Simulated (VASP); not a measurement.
# Sn (Fd-3m) in VASP: notebook

The runs below take Sn through single point, with LDA.

Everything below comes from runs of VASP 6.6.1. Logs are shortened: lines on timing, memory, paths and dates and some standing lists are left out, and cuts for length are marked.

## (1) The cell of the first run

Symmetry: Fd-3m, No. 227, cubic system. The conventional cell has a = 6.475 Å, b = 6.475 Å, c = 6.475 Å, α = 90.00°, β = 90.00°, γ = 90.00°. Sn (site symmetry -43m) has 4 Sn at 2.80 Å within 3.7 Å.

This isn't the form of Sn at room conditions, which is tetragonal (white tin).

## (2) Single point, LDA

Input file INCAR:

```
PREC = Accurate
ENCUT = 500
EDIFF = 1E-6
ISMEAR = 1
SIGMA = 0.05
LREAL = False
LASPH = True
NELM = 120
ALGO = Normal
ISIF = 2
LWAVE = False
LCHARG = True
LELF = True
LVHAR = True
NBANDS = 21
GGA_COMPAT = False
```

Input file KPOINTS:

```
Automatic mesh
0
Gamma
  13 13 13
```

Input file POSCAR:

```
Sn
1.0
    0.0000000000      3.2376710680      3.2376710680
    3.2376710680      0.0000000000      3.2376710680
    3.2376710680      3.2376710680      0.0000000000
Sn
2
Direct
    0.0000000000      0.0000000000      0.0000000000
    0.2500000000      0.2500000000      0.2500000000
```

Potentials or basis: VASP PAW LDA potentials, release 64 (Sn_d).

The run is started by

```
cat potpaw_LDA.64/Sn_d/POTCAR > POTCAR
mpirun -np 1 vasp_std > vasp.out
```

OUTCAR:

```text
PREC = Accurate
   ENCUT = 500
   EDIFF = 1E-6
   ISMEAR = 1
   LREAL = False
   LASPH = True
   NELM = 120
   ISIF = 2

 ion  position               nearest neighbor table
   1  0.000  0.000  0.000-   2 2.80   2 2.80   2 2.80   2 2.80
   2  0.250  0.250  0.250-   1 2.80   1 2.80   1 2.80   1 2.80

  LATTYP: Found a face centered cubic cell.
 ALAT       =     6.4753421360

  Lattice vectors:

 A1 = (   0.0000000000,   3.2376710680,   3.2376710680)
 A2 = (   3.2376710680,   0.0000000000,   3.2376710680)
 A3 = (   3.2376710680,   3.2376710680,   0.0000000000)

Analysis of symmetry for initial positions (statically):
=====================================================================
 Subroutine PRICEL returns:
 Original cell was already a primitive cell.

 Routine SETGRP: Setting up the symmetry group for a
 face centered cubic supercell.

 Subroutine GETGRP returns: Found 48 space group operations
 (whereof 24 operations were pure point group operations)
 out of a pool of 48 trial point group operations.

The static configuration has the point symmetry T_d .
 The point group associated with its full space group is O_h .

Analysis of symmetry for dynamics (positions and initial velocities):
=====================================================================
 Subroutine PRICEL returns:
 Original cell was already a primitive cell.

 Routine SETGRP: Setting up the symmetry group for a
 face centered cubic supercell.

 Subroutine GETGRP returns: Found 48 space group operations
 (whereof 24 operations were pure point group operations)
 out of a pool of 48 trial point group operations.

The dynamic configuration has the point symmetry T_d .
 The point group associated with its full space group is O_h .

 Subroutine INISYM returns: Found 48 space group operations
 (whereof 24 operations are pure point group operations),
 and found     1 'primitive' translations

----------------------------------------------------------------------------------------

                                     Primitive cell

  volume of cell :      67.8779

  direct lattice vectors                    reciprocal lattice vectors
     0.000000000  3.237671068  3.237671068    -0.154431994  0.154431994  0.154431994
     3.237671068  0.000000000  3.237671068     0.154431994 -0.154431994  0.154431994
     3.237671068  3.237671068  0.000000000     0.154431994  0.154431994 -0.154431994

  length of vectors
     4.578758335  4.578758335  4.578758335     0.267484060  0.267484060  0.267484060

[... 79 lines left out ...]
   NELM   =    120;   NELMIN=  2; NELMDL= -5     # of ELM steps
   EDIFF  = 0.1E-05   stopping-criterion for ELM
   LREAL  =      F    real-space projection
   EDIFFG = 0.1E-04   stopping-criterion for IOM
   NSW    =      0    number of steps for IOM
   IBRION =     -1    ionic relax: 0-MD 1-quasi-New 2-CG
   NFREE  =      0    steps in history (QN), initial steepest desc. (CG)
   ISIF   =      2    stress and relaxation
   ISYM   =      2    0-nonsym 1-usesym 2-fastsym
   POTIM  = 0.5000    time-step for ionic-motion
   TEBEG  =    0.0;   TEEND  =   0.0 temperature during run
   PSTRESS=    0.0 pullay stress
   NELECT =      28.0000    total number of electrons
   NUPDOWN=      -1.0000    fix difference up-down
   EMIN   =  10.00;   EMAX   =-10.00  energy-range for DOS
   EFERMI =   0.00;   METHOD = LEGACY
   ISMEAR =     1;   SIGMA  =   0.05  broadening in eV -4-tet -1-fermi 0-gaus
   EFERMI_NEDOS =   21; number of points for ismear=-14 and -15
   IALGO  =     38    algorithm
   IMIX   =      4    mixing-type and parameters
     AMIX     =   0.40;   BMIX     =  1.00
     AMIX_MAG =   1.60;   BMIX_MAG =  1.00
  volume/ion in A,a.u.               =      33.94       229.03
  Fermi-wavevector in a.u.,A,eV,Ry     =   1.218666  2.302945 20.206658  1.485147
  Thomas-Fermi vector in A             =   2.353945
   LORBIT       =      0    0 simple, 1 ext, 2 COOP (PROOUT), +10 PAW based schemes
   GGA     = CA    functional components
   LHFCALC =     F    Hartree Fock is set to
   AEXX    =    0.0000 exact exchange contribution
   IVDW    =     0    specifies the selected vdW correction
   LEPSILON=     F    determine dielectric tensor
   LRPA    =     F    only Hartree local field effects (RPA)
 non-spin polarized calculation
 Methfessel and Paxton  Order N= 1 SIGMA  =   0.05
  energy-cutoff  :      500.00
  volume of cell :       67.88
 maximum number of plane-waves:      1759
 NGX is ok and might be reduce to    36

 number of electron      28.0000006 magnetization

 Free energy of the ion-electron system (eV)
  ---------------------------------------------------
  ext. energy  EPLUGINS =         0.00000000
  ---------------------------------------------------
  free energy    TOTEN  =        -8.94241435 eV

  energy without entropy =       -8.94227067  energy(sigma->0) =       -8.94236646

 E-fermi :   5.4114     XC(G=0):  -9.2227

 val. band max:        5.3987148145   @ k =   0.0769   0.0000   0.0000
 cond. band min:       5.4328618997   @ k =   0.3846   0.0000   0.0000
 fundamental gap:      0.0341470853
 Fermi energy:         5.4113784273

 k-point     1 :       0.0000    0.0000    0.0000
  band No.  band energies     occupation
      1     -16.1909      2.00000
      2     -16.1909      2.00000
      3     -16.1909      2.00000
      4     -16.1284      2.00000
      5     -16.1284      2.00000
      6     -15.8108      2.00000
[... 565 lines left out ...]
     20      14.3082      0.00000
     21      14.5149      0.00000

 [... further k-points ...]

------------------------ aborting loop because EDIFF is reached ----------------------------------------

  FORCE on cell =-STRESS in cart. coord.  units (eV):
  Direction    XX          YY          ZZ          XY          YZ          ZX
  --------------------------------------------------------------------------------------
  -------------------------------------------------------------------------------------
  Total       -0.0025486     -0.0025486     -0.0025486      0.0000000      0.0000000      0.0000000
  in kB       -0.0601565     -0.0601565     -0.0601565      0.0000000      0.0000000      0.0000000
  external PRESSURE =      -0.0601565 kB  Pullay stress =       0.0000000 kB

 VOLUME and BASIS-vectors are now :
 -----------------------------------------------------------------------------
  energy-cutoff  :      500.00
  volume of cell :       67.88
      direct lattice vectors                 reciprocal lattice vectors
     0.000000000  3.237671068  3.237671068    -0.154431994  0.154431994  0.154431994
     3.237671068  0.000000000  3.237671068     0.154431994 -0.154431994  0.154431994
     3.237671068  3.237671068  0.000000000     0.154431994  0.154431994 -0.154431994

 POSITION                                       TOTAL-FORCE (eV/Angst)
 -----------------------------------------------------------------------------------
      0.00000      0.00000      0.00000         0.000000      0.000000     -0.000000
      1.61884      1.61884      1.61884        -0.000000     -0.000000      0.000000
 -----------------------------------------------------------------------------------
    total drift:                                0.000000      0.000000      0.000000

  FREE ENERGIE OF THE ION-ELECTRON SYSTEM (eV)
  ---------------------------------------------------
  free  energy   TOTEN  =        -8.9424143511 eV

  energy  without entropy=       -8.9422706708  energy(sigma->0) =       -8.94236646
```

OSZICAR:

```text
N       E                     dE             d eps       ncg     rms          rms(c)
DAV:   1     0.227064168031E+03    0.22706E+03   -0.14188E+04  3576   0.188E+03
DAV:   2     0.165035804516E+02   -0.21056E+03   -0.20610E+03  3558   0.444E+02
DAV:   3    -0.819869235339E+01   -0.24702E+02   -0.24566E+02  4103   0.141E+02
DAV:   4    -0.903731452243E+01   -0.83862E+00   -0.83791E+00  4023   0.292E+01
DAV:   5    -0.907144527433E+01   -0.34131E-01   -0.34130E-01  5298   0.549E+00    0.333E+00
DAV:   6    -0.898444493881E+01    0.87000E-01   -0.38812E-02  4491   0.221E+00    0.188E+00
DAV:   7    -0.894173869235E+01    0.42706E-01   -0.60882E-02  3823   0.213E+00    0.144E-01
DAV:   8    -0.894231723518E+01   -0.57854E-03   -0.53021E-03  4061   0.773E-01    0.570E-02
DAV:   9    -0.894241666029E+01   -0.99425E-04   -0.17013E-04  4703   0.918E-02    0.161E-02
DAV:  10    -0.894241381261E+01    0.28477E-05   -0.14390E-05  4729   0.387E-02    0.392E-03
DAV:  11    -0.894241435109E+01   -0.53848E-06   -0.11237E-06  3185   0.710E-03
   1 F= -.89424144E+01 E0= -.89423665E+01  d E =-.143680E-03
```

Run time: 57 s. Hardware: 1 thread of Intel Xeon 8481C, shared host; peak memory 0.23 GiB.

What came out:

```yaml
Free_energy: -8.9424 eV
Pressure: 0.0 GPa
Band_gap_on_the_k_mesh: zero (bands 14 and 15 overlap by 0.16 eV)
```

Levels at points of the mesh, in eV from the Fermi level:
```csv
k point,band 11,band 12,band 13,band 14,band 15,band 16,band 17,band 18
"(0.00, 0.00, 0.00)",-10.67,-0.73,0.11,0.11,0.11,2.17,2.17,2.17
```

Caveat: spin-orbit coupling is left out, which moves the levels of the heavy elements.

## (3) Single point, LDA

This run uses another cell than the first one, of 33.60 Å³/atom.

Input file INCAR:

```
PREC     = Accurate       # precision mode
ENCUT    = 500            # plane-wave cutoff, eV
EDIFF    = 1E-6           # SCF threshold, eV
ISMEAR   = 1              # smearing method
SIGMA    = 0.05           # smearing width, eV
LREAL    = F              # projectors in reciprocal space
LASPH    = T              # aspherical terms in the spheres
NELM     = 120            # most SCF steps
ALGO     = Normal         # electronic algorithm
ISIF     = 2              # what is computed and relaxed
LWAVE    = F              # write WAVECAR
LCHARG   = F              # write CHGCAR
NBANDS   = 21             # bands
GGA_COMPAT= F
```

Input file KPOINTS:

```
regular mesh
0
Gamma
  13 13 13
```

Input file POSCAR:

```
Sn
1.0
    0.0000000000      3.2268426558      3.2268426558
    3.2268426558      0.0000000000      3.2268426558
    3.2268426558      3.2268426558      0.0000000000
Sn
2
Direct
    0.0000000000      0.0000000000      0.0000000000
    0.2500000000      0.2500000000      0.2500000000
```

Potentials or basis: VASP PAW LDA potentials, release 64 (Sn_d).

The run is started by

```
cat potpaw_LDA.64/Sn_d/POTCAR > POTCAR
mpirun -np 1 vasp_std > vasp.out
```

Wall time 52 s (1 thread of Intel Xeon 8481C, shared host); peak memory 0.23 GiB.

It converged, with:

- Free energy: -8.9414 eV
- Pressure: 0.5 GPa
- Band gap on the k mesh: zero (bands 14 and 15 overlap by 0.14 eV)

Levels at points of the mesh, in eV from the Fermi level:
```tsv
k point	band 11	band 12	band 13	band 14	band 15	band 16	band 17	band 18
(0.00, 0.00, 0.00)	-10.74	-0.66	0.11	0.11	0.11	2.17	2.17	2.17
```

Caveat: spin-orbit coupling is left out, which moves the levels of the heavy elements.

[end of part 1 of 2]

The gap in the log of VASP goes by the Fermi energy; the results here count the filled bands.